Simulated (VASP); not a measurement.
# Mg (Pmm2) in VASP: single point with PBE

Aim: the single point of Mg with PBE.

Everything below comes from runs of VASP 6.6.1. Logs are shortened: lines on timing, memory, paths and dates and some standing lists are left out, and cuts for length are marked.

**1. The cell of the first run**

It takes space group Pmm2 (No. 25, orthorhombic). Conventional cell: a = 3.125 Å, b = 5.057 Å, c = 5.575 Å, α = 90.00°, β = 90.00°, γ = 90.00°. Mg (site symmetry mm2) has 8 Mg at 3.12 to 3.14 Å within 4.1 Å. Mg (site symmetry mm2) has 8 Mg at 3.12 to 3.25 Å within 4.1 Å. Within 4.1 Å of Mg (site symmetry mm2) lie 10 Mg at 3.12 to 3.25 Å.

**2. Single point, PBE (atoms taken out)**

INCAR

```
ALGO = Normal
EDIFF = 1E-6
ENCUT = 600
GGA = PE
GGA_COMPAT = F
ISIF = 2
ISMEAR = 0
LASPH = T
LCHARG = F
LREAL = F
LWAVE = F
NBANDS = 10
NELM = 120
PREC = Accurate
SIGMA = 0.1
```

KPOINTS

```
k-points
0
Gamma
  6 4 4
```

POSCAR

```
Mg
1.0
    3.1248361933      0.0000000000      0.0000000000
    0.0000000000      5.0571935630      0.0000000000
    0.0000000000      0.0000000000      5.5752634540
Mg
3
Direct
    0.0000000000      0.0000000000      0.6607773063
    0.0000000000      0.5000000000      0.3330708850
    0.5000000000      0.5000000000      0.8436313028
```

Potentials or basis: VASP PAW PBE potentials, release 64 (Mg).

On the command line:

```bash
cat potpaw_PBE.64/Mg/POTCAR > POTCAR
mpirun -np 1 vasp_std > vasp.out
```

OUTCAR:

```text
EDIFF = 1E-6
   ENCUT = 600
   GGA = PE
   ISIF = 2
   ISMEAR = 0
   LASPH = T
   LREAL = F
   NELM = 120
   PREC = Accurate

 ion  position               nearest neighbor table
   1  0.000  0.000  0.661-   2 3.12   2 3.12   3 3.14   3 3.14   3 3.14   3 3.14
   2  0.000  0.500  0.333-   1 3.12   1 3.12   3 3.14   3 3.14   3 3.25   3 3.25
   3  0.500  0.500  0.844-   1 3.14   1 3.14   1 3.14   1 3.14   2 3.14   2 3.14   2 3.25   2 3.25

  LATTYP: Found a simple orthorhombic cell.
 ALAT       =     3.1248361933
 B/A-ratio  =     1.6183867730
 C/A-ratio  =     1.7841778286

  Lattice vectors:

 A1 = (   3.1248361933,   0.0000000000,   0.0000000000)
 A2 = (   0.0000000000,   5.0571935630,   0.0000000000)
 A3 = (   0.0000000000,   0.0000000000,   5.5752634540)

Analysis of symmetry for initial positions (statically):
=====================================================================
 Subroutine PRICEL returns:
 Original cell was already a primitive cell.

 Routine SETGRP: Setting up the symmetry group for a
 simple orthorhombic supercell.

 Subroutine GETGRP returns: Found  4 space group operations
 (whereof  4 operations were pure point group operations)
 out of a pool of  8 trial point group operations.

The static configuration has the point symmetry C_2v.

Analysis of symmetry for dynamics (positions and initial velocities):
=====================================================================
 Subroutine PRICEL returns:
 Original cell was already a primitive cell.

 Routine SETGRP: Setting up the symmetry group for a
 simple orthorhombic supercell.

 Subroutine GETGRP returns: Found  4 space group operations
 (whereof  4 operations were pure point group operations)
 out of a pool of  8 trial point group operations.

The dynamic configuration has the point symmetry C_2v.

 Subroutine INISYM returns: Found  4 space group operations
 (whereof  4 operations are pure point group operations),
 and found     1 'primitive' translations

----------------------------------------------------------------------------------------

                                     Primitive cell

  volume of cell :      88.1053

  direct lattice vectors                    reciprocal lattice vectors
     3.124836193  0.000000000  0.000000000     0.320016775  0.000000000  0.000000000
     0.000000000  5.057193563  0.000000000     0.000000000  0.197738130  0.000000000
     0.000000000  0.000000000  5.575263454     0.000000000  0.000000000  0.179363721

  length of vectors
     3.124836193  5.057193563  5.575263454     0.320016775  0.197738130  0.179363721

  position of ions in fractional coordinates (direct lattice)
     0.000000000  0.000000000  0.660777306
     0.000000000  0.500000000  0.333070885
     0.500000000  0.500000000  0.843631303

  ion indices of the primitive-cell ions
   primitive index   ion index
                 1           1
                 2           2
                 3           3

----------------------------------------------------------------------------------------

 KPOINTS: k-points

Automatic generation of k-mesh.
 Grid dimensions read from file:
 generate k-points for:    6    4    4

 Generating k-lattice:

  Cartesian coordinates                     Fractional coordinates (reciprocal lattice)
     0.053336129  0.000000000  0.000000000     0.166666667  0.000000000  0.000000000
     0.000000000  0.049434533  0.000000000     0.000000000  0.250000000  0.000000000
     0.000000000  0.000000000  0.044840930     0.000000000  0.000000000  0.250000000

  Length of vectors
     0.053336129  0.049434533  0.044840930

  Shift w.r.t. Gamma in fractional coordinates (k-lattice)
     0.000000000  0.000000000  0.000000000

 Subroutine IBZKPT returns following result:
 ===========================================

 Found     36 irreducible k-points:

 Following reciprocal coordinates:
            Coordinates               Weight
  0.000000  0.000000  0.000000      1.000000
  0.166667  0.000000  0.000000      2.000000
  0.333333  0.000000  0.000000      2.000000
  0.500000  0.000000  0.000000      1.000000
  0.000000  0.250000  0.000000      2.000000
  0.166667  0.250000  0.000000      4.000000
[... 16 lines left out ...]
  0.333333  0.500000  0.250000      4.000000
  0.500000  0.500000  0.250000      2.000000
 [... further k-points ...]
   k-points           NKPTS =     36   k-points in BZ     NKDIM =     36   number of bands    NBANDS=     10
   number of dos      NEDOS =    301   number of ions     NIONS =      3
   total plane-waves  NPLWV =  53760
   dimension x,y,z NGX =    28 NGY =   40 NGZ =   48
   dimension x,y,z NGXF=    56 NGYF=   80 NGZF=   96
   ions per type =               3
   NGX,Y,Z   is equivalent  to a cutoff of  14.90, 13.15, 14.31 a.u.
   NGXF,Y,Z  is equivalent  to a cutoff of  29.79, 26.30, 28.63 a.u.
 SYSTEM =  unknown system
   PREC   = accura    normal or accurate (medium, high low for compatibility)
   ISTART =      0    job   : 0-new  1-cont  2-samecut
   ICHARG =      2    charge: 1-file 2-atom 10-const
   ISPIN  =      1    spin polarized calculation?
   LNONCOLLINEAR =      F non collinear calculations
   LSORBIT =      F    spin-orbit coupling
   LASPH  =      T    aspherical Exc in radial PAW
   ENCUT  =  600.0 eV  44.10 Ry    6.64 a.u.   6.24 10.10 11.14*2*pi/ulx,y,z
   NELM   =    120;   NELMIN=  2; NELMDL= -5     # of ELM steps
   EDIFF  = 0.1E-05   stopping-criterion for ELM
   LREAL  =      F    real-space projection
   EDIFFG = 0.1E-04   stopping-criterion for IOM
   NSW    =      0    number of steps for IOM
   IBRION =     -1    ionic relax: 0-MD 1-quasi-New 2-CG
   NFREE  =      0    steps in history (QN), initial steepest desc. (CG)
   ISIF   =      2    stress and relaxation
   ISYM   =      2    0-nonsym 1-usesym 2-fastsym
   POTIM  = 0.5000    time-step for ionic-motion
   TEBEG  =    0.0;   TEEND  =   0.0 temperature during run
   PSTRESS=    0.0 pullay stress
   NELECT =       6.0000    total number of electrons
   NUPDOWN=      -1.0000    fix difference up-down
   EMIN   =  10.00;   EMAX   =-10.00  energy-range for DOS
   EFERMI =   0.00;   METHOD = LEGACY
   ISMEAR =     0;   SIGMA  =   0.10  broadening in eV -4-tet -1-fermi 0-gaus
   EFERMI_NEDOS =   21; number of points for ismear=-14 and -15
   IALGO  =     38    algorithm
   IMIX   =      4    mixing-type and parameters
     AMIX     =   0.40;   BMIX     =  1.00
     AMIX_MAG =   1.60;   BMIX_MAG =  1.00
  volume/ion in A,a.u.               =      29.37       198.19
  Fermi-wavevector in a.u.,A,eV,Ry     =   0.668536  1.263349  6.080985  0.446940
  Thomas-Fermi vector in A             =   1.743477
   LORBIT       =      0    0 simple, 1 ext, 2 COOP (PROOUT), +10 PAW based schemes
   GGA     = PE    functional components
   LHFCALC =     F    Hartree Fock is set to
   AEXX    =    0.0000 exact exchange contribution
   IVDW    =     0    specifies the selected vdW correction
   LEPSILON=     F    determine dielectric tensor
   LRPA    =     F    only Hartree local field effects (RPA)
 non-spin polarized calculation
 Gauss-broadening in eV      SIGMA  =   0.10
  energy-cutoff  :      600.00
  volume of cell :       88.11
 maximum number of plane-waves:      2960
 NGX is ok and might be reduce to    28
   NGX = 13   NGY = 21   NGZ = 23

 number of electron       6.0000000 magnetization

 Free energy of the ion-electron system (eV)
  ---------------------------------------------------
  ext. energy  EPLUGINS =         0.00000000
  ---------------------------------------------------
  free energy    TOTEN  =        -3.77440528 eV

  energy without entropy =       -3.76859457  energy(sigma->0) =       -3.77149993

 E-fermi :   1.3491     XC(G=0):  -7.6001

 val. band max:        1.2984636698   @ k =   0.1667   0.0000   0.2500
 cond. band min:       1.3717127684   @ k =   0.1667   0.2500   0.5000
 fundamental gap:      0.0732490986
 Fermi energy:         1.3490821644

 k-point     1 :       0.0000    0.0000    0.0000
  band No.  band energies     occupation
      1      -4.7886      2.00000
      2      -0.1333      2.00000
      3       0.1865      2.00000
      4       0.7120      2.00000
      5       1.8211      0.00000
      6       5.3271      0.00000
      7       5.9409      0.00000
      8       6.1513      0.00000
      9       6.9466      0.00000
     10       9.6738      0.00000

 k-point     2 :       0.1667    0.0000    0.0000
  band No.  band energies     occupation
      1      -4.3610      2.00000
      2       0.2714      2.00000
      3       0.5970      2.00000
      4       1.1029      1.99950
      5       2.2152      0.00000
      6       5.1923      0.00000
      7       5.7081      0.00000
      8       6.3501      0.00000
      9       6.7920      0.00000
     10       8.0361      0.00000

 k-point     3 :       0.3333    0.0000    0.0000
  band No.  band energies     occupation
      1      -3.0906      2.00000
      2       1.4599      0.11712
      3       1.6367      0.00005
      4       1.9708      0.00000
      5       2.2749      0.00000
      6       3.4848      0.00000
      7       6.3334      0.00000
      8       6.6793      0.00000
      9       6.9175      0.00000
     10       7.2388      0.00000
[... 248 lines left out ...]
 k-point    23 :       0.3333    0.5000    0.2500
  band No.  band energies     occupation
      1      -1.8506      2.00000
      2      -0.9106      2.00000
      3       0.5545      2.00000
      4       2.2869      0.00000
      5       3.0656      0.00000
      6       3.9783      0.00000
      7       5.0961      0.00000
      8       5.6106      0.00000
      9       6.8355      0.00000
     10       7.3602      0.00000

 k-point    24 :       0.5000    0.5000    0.2500
  band No.  band energies     occupation
      1      -0.0346      2.00000
      2       0.4053      2.00000
      3       0.9703      2.00000
      4       1.2981      1.52869
      5       2.6010      0.00000
      6       2.7654      0.00000
      7       4.1237      0.00000
      8       4.6769      0.00000
      9       7.0638      0.00000
     10       7.2484      0.00000

 [... further k-points ...]

------------------------ aborting loop because EDIFF is reached ----------------------------------------

  FORCE on cell =-STRESS in cart. coord.  units (eV):
  Direction    XX          YY          ZZ          XY          YZ          ZX
  --------------------------------------------------------------------------------------
  -------------------------------------------------------------------------------------
  Total       -1.0110332     -0.0844332     -0.5086793      0.0000000      0.0000000      0.0000000
  in kB      -18.3854291     -1.5354008     -9.2502275      0.0000000      0.0000000      0.0000000
  external PRESSURE =      -9.7236858 kB  Pullay stress =       0.0000000 kB

 VOLUME and BASIS-vectors are now :
 -----------------------------------------------------------------------------
  energy-cutoff  :      600.00
  volume of cell :       88.11
      direct lattice vectors                 reciprocal lattice vectors
     3.124836193  0.000000000  0.000000000     0.320016775  0.000000000  0.000000000
     0.000000000  5.057193563  0.000000000     0.000000000  0.197738130  0.000000000
     0.000000000  0.000000000  5.575263454     0.000000000  0.000000000  0.179363721

 POSITION                                       TOTAL-FORCE (eV/Angst)
 -----------------------------------------------------------------------------------
      0.00000      0.00000      3.68401         0.000000      0.000000      0.094582
      0.00000      2.52860      1.85696         0.000000      0.000000     -0.049257
      1.56242      2.52860      4.70347         0.000000      0.000000     -0.045325
 -----------------------------------------------------------------------------------
    total drift:                               -0.000000      0.000000     -0.000019

  FREE ENERGIE OF THE ION-ELECTRON SYSTEM (eV)
  ---------------------------------------------------
  free  energy   TOTEN  =        -3.7744052781 eV

  energy  without entropy=       -3.7685945720  energy(sigma->0) =       -3.77149993
```

Run time: 24 s. Hardware: 1 thread of AMD EPYC 7R13 (Zen 3), shared host; peak memory 0.19 GiB.

What came out:

```yaml
Free_energy: -3.7744 eV
Pressure: -1.0 GPa
Largest_force: 0.095 eV/Å
Band_gap_on_the_k_mesh: zero (bands 3 and 4 overlap by 3.11 eV)
```

Forces in eV/Å, atoms in the order of the input:
```
Mg   0.000  0.000  0.095
Mg   0.000  0.000 -0.049
Mg   0.000  0.000 -0.045
```

Caveat: the cell differs from its parent crystal (atoms taken out).

The gap in the log of VASP goes by the Fermi energy; the results here count the filled bands.